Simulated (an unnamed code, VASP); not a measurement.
Be3CdSe4 in VASP and in the unnamed code

File INCAR:

```
PREC = Accurate
ENCUT = 520
EDIFF = 1E-6
ISMEAR = 0
SIGMA = 0.1
LREAL = F
LASPH = T
NELM = 60
ALGO = Normal
ISIF = 2
LWAVE = F
LCHARG = F
GGA = PE
NBANDS = 31
```

File KPOINTS:

```
regular mesh
0
Gamma
  4 4 4
```

File POSCAR:

```
Be3CdSe4
1.0
    5.4559067278      0.0000000000      0.0000000000
    0.0000000000      5.4559067278      0.0000000000
   -2.7279533639     -2.7279533639      5.3672657619
Be Cd Se
3 1 4
Direct
    0.5000000000      0.5000000000      1.0000000000
    0.2500000000      0.7500000000      0.5000000000
    0.7500000000      0.2500000000      0.5000000000
    0.0000000000      0.0000000000      0.0000000000
    0.8579890285      0.4158678908      0.2738569192
    0.4158678908      0.8579890285      0.2738569192
    0.1420109715      0.1420109715      0.7261430808
    0.5841321092      0.5841321092      0.7261430808
```

Input for the unnamed code:

```yaml
crystal:
  lattice:
    - [5.4559067278, 0.0, 0.0]
    - [0.0, 5.4559067278, 0.0]
    - [-2.7279533639, -2.7279533639, 5.3672657619]
  atoms:
    - { symbol: Be, position: [0.5, 0.5, 1.0] }
    - { symbol: Be, position: [0.25, 0.75, 0.5] }
    - { symbol: Be, position: [0.75, 0.25, 0.5] }
    - { symbol: Cd, position: [0.0, 0.0, 0.0] }
    - { symbol: Se, position: [0.8579890285, 0.4158678908, 0.2738569192] }
    - { symbol: Se, position: [0.4158678908, 0.8579890285, 0.2738569192] }
    - { symbol: Se, position: [0.1420109715, 0.1420109715, 0.7261430808] }
    - { symbol: Se, position: [0.5841321092, 0.5841321092, 0.7261430808] }
basis:
  ecutwfc: 420
kpoints:
  mp_grid: { grid: [4, 4, 4] }
hamiltonian:
  xc: pbe
scf:
  occupations: { method: gaussian, width: 0.1 }
  lower_state_search: "off"
output:
  forces: true
  stress: true
  eigenvalues: true
```

Alike in both runs: task single point; functional PBE; k mesh 4 × 4 × 4; occupations gaussian, width 0.1 eV; no spin polarisation.

|  | VASP | unnamed code |
| --- | --- | --- |
| version | VASP 6.6.1 | unnamed code |
| potentials or method | VASP PAW PBE potentials, release 64 (Be, Cd, Se) | scalar-relativistic, plane waves, PAW |
| plane-wave cutoff (eV) | 520 | 420 |
| valence electrons in the cell | 42 | 90 |

The unnamed code gave:

```
gap on the k mesh at the Fermi level (eV) : 2.61
least direct gap on the mesh (eV)         : 2.61
pressure (GPa)                            : 0.0
rms of the force components (eV/Å)        : 0.001
```

Question: Which values does VASP return?

Answer: gap on the k mesh at the Fermi level (eV): 2.61; least direct gap on the mesh (eV): 2.61; pressure (GPa): 0.2; rms of the force components (eV/Å): 0.010.

Atom by atom the forces differ by 0.011 eV/Å (rms over components). VASP's potentials hold 42 valence electrons a cell and the unnamed code's 90, so a difference there can come from the potentials and not from the codes.

Run times:

- unnamed code: 4.7 s of wall time on 1 thread of an Intel Xeon 6975P-C (Granite Rapids), started by `dft run input.yaml --threads 1 --pin off --max-ram 2560MiB --backend cpu --events-out ev --progress --plain --runs-dir out`.

Each time is that of a single run on a host shared with other jobs, which can slow it. A time includes anything else that the run computed. The unnamed code was a development build.
